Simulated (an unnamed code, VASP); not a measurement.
**Two plane-wave programs on Sc3Ta**

```xyz
4
Lattice="4.2256 0.0000 0.0000 -2.1128 3.6594 0.0000 0.0000 0.0000 4.8453" Properties=species:S:1:pos:R:3 pbc="T T T"
Sc    0.0000    0.0000    0.0000
Sc    0.0000    2.4396    2.4227
Sc    2.1128    1.2198    2.4227
Ta    0.0000    0.0000    2.4227
```

Alike in both runs: task relaxation of cell and atoms; functional PBE; k mesh 6 × 6 × 4; occupations gaussian, width 0.1 eV; no spin polarisation.

```csv
,VASP,unnamed code
version,VASP 6.6.1,unnamed code
potentials or method,"VASP PAW PBE potentials, release 64 (Sc_sv, Ta_pv), cutoff 600 eV","scalar-relativistic, plane waves, PAW"
valence electrons in the cell,44,46
```

```csv
,VASP,unnamed code,unnamed code less VASP
"gap on the k mesh at the Fermi level, each at its own relaxed structure (eV)",none,none,-
relaxed volume (Å³/atom),28.79,28.57,-0.224
relaxed length of the cell vector where the two differ most in proportion (Å),5.077,5.063,-0.0138
```

A gap of «none» marks a metal or a gap that the smearing closes. VASP's potentials hold 44 valence electrons a cell and the unnamed code's 46, so a difference there can come from the potentials and not from the codes.

Spin-orbit coupling is off throughout. Noted on VASP's run: the volume moved by over 15 %.

How long it took:

|  | VASP | unnamed code |
| --- | --- | --- |
| wall time | not given | 54 s |
| run on | 1 core | 1 thread |
| processor | virtual AMD Turin | Intel Xeon at 2.7 GHz |
| launch command | `mpirun -np 1 vasp_std > vasp.out` | `dft run input.yaml --threads 1 --pin off --max-ram 2560MiB --backend cpu --events-out ev --progress --plain --runs-dir out` |

Each time is that of a single run on a host shared with other jobs, which can slow it. The unnamed code's time covers its whole relaxation, of 9 steps. The unnamed code was a development build.
